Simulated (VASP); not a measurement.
Crystal: HPbNO4.

```
H Pb N O
1.0
     4.19923    0.11117    0.16817
     1.91600    3.89132    0.12568
     1.76085    1.25259    6.37266
H Pb N O
1 1 1 4
Cartesian
  6.1559 3.5396 4.2374
  3.9410 4.7367 5.7714
  2.1622 1.5295 2.0021
  6.1170 3.6060 5.2180
  2.2525 1.0554 0.8130
  2.1821 0.7481 2.9790
  2.0545 2.7723 2.1460
```

Base run:

| Property | Result |
| --- | --- |
| Program | VASP 6.6.1 |
| Functional | revPBE |
| Potentials or basis | VASP PAW PBE potentials, release 64 (H, Pb_d, N, O) |
| Cutoff | 520 eV |
| k mesh | 7 × 7 × 5 |
| Occupations | fermi-dirac, width 0.05 eV |
| Spin | no spin polarisation |

Its results: band gap on the k mesh 2.84 eV (least direct gap 2.86 eV); pressure 2.6 GPa; largest force 0.596 eV/Å.

Problem. After a change of settings the same cell gave: band gap on the k mesh 2.93 eV (least direct gap 2.96 eV); pressure 0.6 GPa; largest force 0.425 eV/Å. Which change was it?
A. functional from revPBE to HSE06; k mesh from 7 × 7 × 5 to 3 × 3 × 2
B. functional from revPBE to PBE; k mesh from 7 × 7 × 5 to 4 × 4 × 2
C. functional from revPBE to LDA; potentials or basis from VASP PAW PBE potentials, release 64 (H, Pb_d, N, O) to VASP PAW LDA potentials, release 64 (H, Pb_d, N, O)

Solution. B.

Caveats: some runs use coarse meshes; the standard files for N, O and F lose accuracy on very short bonds; spin-orbit coupling is left out, which moves the levels of the heavy elements; the PAW data sets were made with another functional, which shifts forces and pressure a little (at least some runs).

Wall times with 7 atoms in the input: PBE single point, 25 s; LDA single point, 2.4 min; revPBE single point, 9.7 min; HSE06 single point, 13 min. They ran on one MPI rank of Intel Xeon (Emerald Rapids) or Intel Xeon 6975P-C (Granite Rapids). Launch command: `mpirun -np 1 vasp_std > vasp.out`. The times give a sense of scale, and aren't a controlled comparison. The hosts were shared, so the times are rough.
